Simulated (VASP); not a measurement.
## Ga: single point with PBE

The system is Ga.

```
Ga
1.0
     2.31156   -3.87320    0.00000
     2.31156    3.87320    0.00000
     0.00000    0.00000    4.54566
Ga
4
Direct
  0.84423 0.15577 0.08397
  0.65577 0.34423 0.58397
  0.15577 0.84423 0.91603
  0.34423 0.65577 0.41603
```

* Program: VASP 6.6.1
* Task: single point
* Functional: PBE
* Potentials or basis: VASP PAW PBE potentials, release 64 (Ga_d)
* Cutoff: 500 eV
* k mesh: 11 × 11 × 9
* Occupations: fermi-dirac, width 0.1 eV
* Spin: no spin polarisation

The pressure is 0.1 GPa and the largest force is 0.032 eV/Å. The band gap on the k mesh is zero (bands 26 and 27 overlap by 1.07 eV).

Forces on the atoms (eV/Å):
```
Ga   0.000  0.032 -0.003
Ga   0.000 -0.032 -0.003
Ga   0.000 -0.032  0.003
Ga   0.000  0.032  0.003
```

Stress tensor (GPa, compression positive):
```
-0.16  0.00  0.00
 0.00  0.09  0.00
 0.00  0.00  0.31
```

Levels at points of the mesh, in eV from the Fermi level:
| k point | band 22 | band 23 | band 24 | band 25 | band 26 | band 27 | band 28 | band 29 | band 30 | band 31 |
| --- | --- | --- | --- | --- | --- | --- | --- | --- | --- | --- |
| (0.00, 0.00, 0.00) | -4.12 | -3.52 | -2.02 | -1.68 | -0.64 | 0.88 | 0.93 | 1.04 | 4.86 | 5.35 |

It took 11 min on 1 thread of Oxide Virtual Turin-like Processor, with other jobs on the host, peak memory 0.41 GiB.
